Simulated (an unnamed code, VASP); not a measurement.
# One calculation of Ti2RuC3, two programs

```
Ti Ru C
1.0
    -1.54446    2.16990    4.48820
     1.54446   -2.16990    4.48820
     1.54446    2.16990   -4.48820
Ti Ru C
2 1 3
Direct
  0.33211 0.33211 0.00000
  0.66789 0.66789 0.00000
  0.00000 0.00000 0.00000
  0.16909 0.66909 0.50000
  0.83091 0.33091 0.50000
  0.50000 0.00000 0.50000
```

Alike in both runs: task relaxation of cell and atoms; functional PBE; k mesh 12 × 12 × 12; occupations gaussian, width 0.1 eV; no spin polarisation.

|  | VASP | unnamed code |
| --- | --- | --- |
| version | VASP 6.6.1 | unnamed code |
| potentials or method | VASP PAW PBE potentials, release 64 (Ti_sv, Ru_pv, C) | scalar-relativistic, plane waves, PAW |
| plane-wave cutoff (eV) | 600 | 420 |
| valence electrons in the cell | 50 | 52 |

|  | VASP | unnamed code | unnamed code less VASP |
| --- | --- | --- | --- |
| gap on the k mesh at the Fermi level, each at its own relaxed structure (eV) | none | none | - |
| relaxed volume (Å³/atom) | 10.01 | 10.01 | -0.001 |
| relaxed length of the cell vector where the two differ most in proportion (Å) | 5.214 | 5.213 | -0.0011 |

A gap of «none» marks a metal or a gap that the smearing closes. VASP's potentials hold 50 valence electrons a cell and the unnamed code's 52, so a difference there can come from the potentials and not from the codes.

How long it took:

|  | VASP | unnamed code |
| --- | --- | --- |
| wall time | not given | 106 s |
| run on | 1 core | 1 thread |
| processor | virtual AMD Turin | Intel Xeon at 2.7 GHz |
| launch command | `mpirun -np 1 vasp_std > vasp.out` | `dft run input.yaml --threads 1 --pin off --max-ram 2560MiB --backend cpu --events-out ev --progress --plain --runs-dir out` |

Each run was timed once on a shared host, so it is rough. The unnamed code's time covers its whole relaxation, of 4 steps. The unnamed code was a development build.
